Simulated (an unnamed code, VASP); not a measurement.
**TaC in VASP and in the unnamed code**

```
Ta C
1.0
     0.00000    2.22300    2.22300
     2.22300    0.00000    2.22300
     2.22300    2.22300    0.00000
Ta C
1 1
Direct
  0.01125 0.01125 0.98875
  0.50000 0.50000 0.50000
```

Alike in both runs: task single point; functional PBE; k mesh 11 × 11 × 11; occupations fermi-dirac, width 0.1 eV; no spin polarisation.

```csv
,VASP,unnamed code
version,VASP 6.6.1,unnamed code
potentials or method,"VASP PAW PBE potentials, release 64 (Ta_pv, C), cutoff 600 eV","plane waves, PAW"
valence electrons in the cell,15,17
```

```tsv
	VASP	unnamed code	unnamed code less VASP
rms of the force components (eV/Å)	0.381	0.381	-0.0007
```

Atom by atom the forces differ by 0.001 eV/Å (rms over components). With one functional, cell and mesh, what is left measures potentials, basis and numerics. VASP's potentials hold 15 valence electrons a cell and the unnamed code's 17, so a difference there can come from the potentials and not from the codes.

Neither program's run includes spin-orbit coupling.

Time and hardware:

- unnamed code: 3.5 s of wall time on 1 thread of an Intel Xeon at 2.3 GHz.

Each time is that of a single run on a shared host, so it is rough. A run may also have computed things that aren't shown. The unnamed code was a development build.
